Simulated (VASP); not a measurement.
# TbMo (Cmmm) in VASP: single point with PBE

Aim: the single point of TbMo with PBE.

Program: VASP 6.6.1. These are calculated values, not measurements. Logs are shortened: lines on timing, memory, paths and dates and some standing lists are left out, and cuts for length are marked.

## Step 1: The cell of the first run

Symmetry: Cmmm, No. 65, orthorhombic system. The conventional cell has a = 3.496 Å, b = 5.043 Å, c = 4.843 Å, α = 90.00°, β = 90.00°, γ = 90.00°. Within 3.9 Å of Tb (site symmetry mmm) lie 8 Mo at 2.99 to 3.50 Å and 6 Tb at 3.07 to 3.50 Å. Within 3.9 Å of Mo (site symmetry mmm) lie 8 Tb at 2.99 to 3.50 Å and 6 Mo at 3.07 to 3.50 Å.

The cell was generated, and may not be a known phase.

## Step 2: Single point, PBE

Contents of INCAR:

```
ALGO     = All            # electronic algorithm
EDIFF    = 1E-6           # SCF threshold, eV
ENCUT    = 690            # plane-wave cutoff, eV
GGA      = PE             # functional
GGA_COMPAT= F            
ISEARCH  = 1            
ISIF     = 2              # what is computed and relaxed
ISMEAR   = 0              # smearing method
KPAR     = 4            
LASPH    = T              # aspherical terms in the spheres
LCHARG   = F              # write CHGCAR
LMAXMIX  = 6              # l up to which the mixer works
LREAL    = F              # projectors in reciprocal space
LWAVE    = F              # write WAVECAR
NBANDS   = 24             # bands
NELM     = 300            # most SCF steps
PREC     = Accurate       # precision mode
SIGMA    = 0.1            # smearing width, eV
```

Contents of KPOINTS:

```
k-points
0
Gamma
  6 6 4
```

Contents of POSCAR:

```
TbMo
1.0
    1.7479502700     -2.5214280700      0.0000000000
    1.7479502700      2.5214280700      0.0000000000
    0.0000000000      0.0000000000      4.8428550900
Tb Mo
1 1
Direct
    0.0000000000      0.0000000000      0.0000000000
    0.5000000000      0.5000000000      0.5000000000
```

Potentials or basis: VASP PAW PBE potentials, release 64 (Tb, Mo_sv).

Command:

```console
> cat potpaw_PBE.64/Tb/POTCAR potpaw_PBE.64/Mo_sv/POTCAR > POTCAR
> mpirun -np 4 vasp_std > vasp.out
```

OUTCAR:

```text
EDIFF = 1E-6
   ENCUT = 690
   GGA = PE
   ISIF = 2
   ISMEAR = 0
   LASPH = T
   LREAL = F
   NELM = 300
   PREC = Accurate

 ion  position               nearest neighbor table
   1  0.000  0.000  0.000-   2 2.99   2 2.99   2 2.99   2 2.99   2 3.50   2 3.50   2 3.50   2 3.50

   2  0.500  0.500  0.500-   1 2.99   1 2.99   1 2.99   1 2.99   1 3.50   1 3.50   1 3.50   1 3.50

  LATTYP: Found a base centered orthorhombic cell.
 ALAT       =     3.4959005400
 B/A-ratio  =     1.4425056097
 C/A-ratio  =     1.3852954438

  Lattice vectors:

 A1 = (   1.7479502700,  -2.5214280700,   0.0000000000)
 A2 = (   1.7479502700,   2.5214280700,   0.0000000000)
 A3 = (   0.0000000000,   0.0000000000,   4.8428550900)

Analysis of symmetry for initial positions (statically):
=====================================================================
 Subroutine PRICEL returns:
 Original cell was already a primitive cell.

 Routine SETGRP: Setting up the symmetry group for a
 base centered orthorhombic supercell.

 Subroutine GETGRP returns: Found  8 space group operations
 (whereof  8 operations were pure point group operations)
 out of a pool of  8 trial point group operations.

The static configuration has the point symmetry D_2h.

Analysis of symmetry for dynamics (positions and initial velocities):
=====================================================================
 Subroutine PRICEL returns:
 Original cell was already a primitive cell.

 Routine SETGRP: Setting up the symmetry group for a
 base centered orthorhombic supercell.

 Subroutine GETGRP returns: Found  8 space group operations
 (whereof  8 operations were pure point group operations)
 out of a pool of  8 trial point group operations.

The dynamic configuration has the point symmetry D_2h.

 Subroutine INISYM returns: Found  8 space group operations
 (whereof  8 operations are pure point group operations),
 and found     1 'primitive' translations

----------------------------------------------------------------------------------------

                                     Primitive cell

  volume of cell :      42.6881

  direct lattice vectors                    reciprocal lattice vectors
     1.747950270 -2.521428070  0.000000000     0.286049328 -0.198300323  0.000000000
     1.747950270  2.521428070  0.000000000     0.286049328  0.198300323  0.000000000
     0.000000000  0.000000000  4.842855090     0.000000000  0.000000000  0.206489763

  length of vectors
     3.068049814  3.068049814  4.842855090     0.348062115  0.348062115  0.206489763

  position of ions in fractional coordinates (direct lattice)
     0.000000000  0.000000000  0.000000000
     0.500000000  0.500000000  0.500000000

  ion indices of the primitive-cell ions
   primitive index   ion index
                 1           1
                 2           2

----------------------------------------------------------------------------------------

 KPOINTS: k-points

Automatic generation of k-mesh.
 Grid dimensions read from file:
 generate k-points for:    6    6    4

 Generating k-lattice:

  Cartesian coordinates                     Fractional coordinates (reciprocal lattice)
     0.047674888 -0.033050054  0.000000000     0.166666667 -0.000000000  0.000000000
     0.047674888  0.033050054  0.000000000    -0.000000000  0.166666667  0.000000000
     0.000000000  0.000000000  0.051622441     0.000000000  0.000000000  0.250000000

  Length of vectors
     0.058010353  0.058010353  0.051622441

  Shift w.r.t. Gamma in fractional coordinates (k-lattice)
     0.000000000  0.000000000  0.000000000

 Subroutine IBZKPT returns following result:
 ===========================================

 Found     39 irreducible k-points:

 Following reciprocal coordinates:
            Coordinates               Weight
  0.000000  0.000000  0.000000      1.000000
  0.166667  0.000000  0.000000      4.000000
  0.333333  0.000000  0.000000      4.000000
  0.500000  0.000000  0.000000      2.000000
  0.166667  0.166667  0.000000      2.000000
  0.333333  0.166667  0.000000      4.000000
[... 16 lines left out ...]
  0.333333  0.333333  0.250000      4.000000
  0.500000  0.333333  0.250000      8.000000
 [... further k-points ...]
   k-points           NKPTS =     39   k-points in BZ     NKDIM =     39   number of bands    NBANDS=     24
   number of dos      NEDOS =    301   number of ions     NIONS =      2
   total plane-waves  NPLWV =  32928
   dimension x,y,z NGX =    28 NGY =   28 NGZ =   42
   dimension x,y,z NGXF=    56 NGYF=   56 NGZF=   84
   ions per type =               1   1
   NGX,Y,Z   is equivalent  to a cutoff of  15.17, 15.17, 14.42 a.u.
   NGXF,Y,Z  is equivalent  to a cutoff of  30.34, 30.34, 28.84 a.u.
 SYSTEM =  unknown system
   PREC   = accura    normal or accurate (medium, high low for compatibility)
   ISTART =      0    job   : 0-new  1-cont  2-samecut
   ICHARG =      2    charge: 1-file 2-atom 10-const
   ISPIN  =      1    spin polarized calculation?
   LNONCOLLINEAR =      F non collinear calculations
   LSORBIT =      F    spin-orbit coupling
   LASPH  =      T    aspherical Exc in radial PAW
   ENCUT  =  690.0 eV  50.71 Ry    7.12 a.u.   6.57  6.57 10.37*2*pi/ulx,y,z
   NELM   =    300;   NELMIN=  2; NELMDL= -5     # of ELM steps
   EDIFF  = 0.1E-05   stopping-criterion for ELM
   LREAL  =      F    real-space projection
   EDIFFG = 0.1E-04   stopping-criterion for IOM
   NSW    =      0    number of steps for IOM
   IBRION =     -1    ionic relax: 0-MD 1-quasi-New 2-CG
   NFREE  =      0    steps in history (QN), initial steepest desc. (CG)
   ISIF   =      2    stress and relaxation
   ISYM   =      2    0-nonsym 1-usesym 2-fastsym
   POTIM  = 0.5000    time-step for ionic-motion
   TEBEG  =    0.0;   TEEND  =   0.0 temperature during run
   PSTRESS=    0.0 pullay stress
   NELECT =      33.0000    total number of electrons
   NUPDOWN=      -1.0000    fix difference up-down
   EMIN   =  10.00;   EMAX   =-10.00  energy-range for DOS
   EFERMI =   0.00;   METHOD = LEGACY
   ISMEAR =     0;   SIGMA  =   0.10  broadening in eV -4-tet -1-fermi 0-gaus
   EFERMI_NEDOS =   21; number of points for ismear=-14 and -15
   IALGO  =     58    algorithm
   IMIX   =      4    mixing-type and parameters
     AMIX     =   0.40;   BMIX     =  1.00
     AMIX_MAG =   1.60;   BMIX_MAG =  1.00
  volume/ion in A,a.u.               =      21.34       144.04
  Fermi-wavevector in a.u.,A,eV,Ry     =   1.502486  2.839287 30.714665  2.257464
  Thomas-Fermi vector in A             =   2.613720
   LORBIT       =      0    0 simple, 1 ext, 2 COOP (PROOUT), +10 PAW based schemes
   GGA     = PE    functional components
   LHFCALC =     F    Hartree Fock is set to
   AEXX    =    0.0000 exact exchange contribution
   IVDW    =     0    specifies the selected vdW correction
   LEPSILON=     F    determine dielectric tensor
   LRPA    =     F    only Hartree local field effects (RPA)
 non-spin polarized calculation
 Gauss-broadening in eV      SIGMA  =   0.10
  energy-cutoff  :      690.00
  volume of cell :       42.69
 maximum number of plane-waves:      1784
 NGX is ok and might be reduce to    28

 number of electron      33.0000004 magnetization

 Free energy of the ion-electron system (eV)
  ---------------------------------------------------
  ext. energy  EPLUGINS =         0.00000000
  ---------------------------------------------------
  free energy    TOTEN  =       -14.28723895 eV

  energy without entropy =      -14.15934889  energy(sigma->0) =      -14.22329392

 E-fermi :   6.1806     XC(G=0): -11.8737

 val. band max:        6.1836048902   @ k =   0.5000   0.0000   0.0000
 cond. band min:       6.1864593529   @ k =   0.1667   0.1667   0.0000
 fundamental gap:      0.0028544627
 Fermi energy:         6.1806334037

 k-point     1 :       0.0000    0.0000    0.0000
  band No.  band energies     occupation
      1     -54.4080      2.00000
      2     -37.0621      2.00000
      3     -28.4775      2.00000
      4     -28.3369      2.00000
      5     -28.2569      2.00000
      6     -14.1955      2.00000
[... 16 lines left out ...]
     23       8.7081      0.00000
     24       9.5215      0.00000

 k-point     2 :       0.1667    0.0000    0.0000
  band No.  band energies     occupation
      1     -54.4001      2.00000
      2     -37.0203      2.00000
      3     -28.4652      2.00000
      4     -28.3946      2.00000
      5     -28.2872      2.00000
      6     -14.1499      2.00000
[... 16 lines left out ...]
     23       8.9115      0.00000
     24       9.4990      0.00000

 k-point     3 :       0.3333    0.0000    0.0000
  band No.  band energies     occupation
      1     -54.3842      2.00000
      2     -36.9353      2.00000
      3     -28.5499      2.00000
      4     -28.4404      2.00000
      5     -28.3050      2.00000
      6     -14.6992      2.00000
[... 16 lines left out ...]
     23       8.1870      0.00000
     24      11.1300      0.00000

 k-point     4 :       0.5000    0.0000    0.0000
  band No.  band energies     occupation
      1     -54.3762      2.00000
      2     -36.8921      2.00000
      3     -28.6300      2.00000
      4     -28.4279      2.00000
      5     -28.3099      2.00000
      6     -15.0850      2.00000
[... 16 lines left out ...]
     23       8.2743      0.00000
     24      12.0937      0.00000

 k-point     5 :       0.1667    0.1667    0.0000
  band No.  band energies     occupation
      1     -54.3910      2.00000
      2     -36.9704      2.00000
      3     -28.4494      2.00000
      4     -28.4349      2.00000
      5     -28.3523      2.00000
      6     -14.1435      2.00000
[... 451 lines left out ...]
 k-point    22 :      -0.1667    0.1667    0.2500
  band No.  band energies     occupation
      1     -54.3945      2.00000
      2     -36.9958      2.00000
      3     -28.4511      2.00000
      4     -28.3765      2.00000
      5     -28.3580      2.00000
      6     -14.1490      2.00000
[... 16 lines left out ...]
     23       9.8732      0.00000
     24       9.9288      0.00000

 k-point    23 :       0.3333    0.3333    0.2500
  band No.  band energies     occupation
      1     -54.3639      2.00000
      2     -36.8290      2.00000
      3     -28.5506      2.00000
      4     -28.5167      2.00000
      5     -28.4150      2.00000
      6     -14.6600      2.00000
[... 16 lines left out ...]
     23       9.7467      0.00000
     24      11.5139      0.00000

 k-point    24 :       0.5000    0.3333    0.2500
  band No.  band energies     occupation
      1     -54.3596      2.00000
      2     -36.8104      2.00000
      3     -28.6159      2.00000
      4     -28.4825      2.00000
      5     -28.4086      2.00000
      6     -14.9506      2.00000
[... 16 lines left out ...]
     23      10.3662      0.00000
     24      11.7746      0.00000

 [... further k-points ...]

------------------------ aborting loop because EDIFF is reached ----------------------------------------

  FORCE on cell =-STRESS in cart. coord.  units (eV):
  Direction    XX          YY          ZZ          XY          YZ          ZX
  --------------------------------------------------------------------------------------
  -------------------------------------------------------------------------------------
  Total       -2.5375952     -3.3570665     -2.0887536      0.0000000      0.0000000      0.0000000
  in kB      -95.2414064   -125.9979260    -78.3954146      0.0000000      0.0000000      0.0000000
  external PRESSURE =     -99.8782490 kB  Pullay stress =       0.0000000 kB

 VOLUME and BASIS-vectors are now :
 -----------------------------------------------------------------------------
  energy-cutoff  :      690.00
  volume of cell :       42.69
      direct lattice vectors                 reciprocal lattice vectors
     1.747950270 -2.521428070  0.000000000     0.286049328 -0.198300323  0.000000000
     1.747950270  2.521428070  0.000000000     0.286049328  0.198300323  0.000000000
     0.000000000  0.000000000  4.842855090     0.000000000  0.000000000  0.206489763

 POSITION                                       TOTAL-FORCE (eV/Angst)
 -----------------------------------------------------------------------------------
      0.00000      0.00000      0.00000         0.000000     -0.000000      0.000000
      1.74795      0.00000      2.42143        -0.000000      0.000000      0.000000
 -----------------------------------------------------------------------------------
    total drift:                                0.000000      0.000000      0.000000

  FREE ENERGIE OF THE ION-ELECTRON SYSTEM (eV)
  ---------------------------------------------------
  free  energy   TOTEN  =       -14.2872389534 eV

  energy  without entropy=      -14.1593476321  energy(sigma->0) =      -14.22329329
```

Wall time 69 s (4 MPI ranks of Intel Xeon 6975P-C (Granite Rapids), shared host); peak memory 0.27 GiB.

Results:

```yaml
Free_energy: -14.2872 eV
Pressure: -10.0 GPa
Band_gap_on_the_k_mesh: zero (an odd number of electrons rules out a gap without spin polarisation)
```

Caveat: the k points lie up to 0.36 Å⁻¹ apart, too coarse for converged energies and pressures of a metal; spin-orbit coupling is left out, which moves the levels of the heavy elements; semilocal functionals describe open f shells poorly, which spoils levels, moments and volumes. Spin polarisation is off, so any magnetic state and its effect on volume and gap are missing.
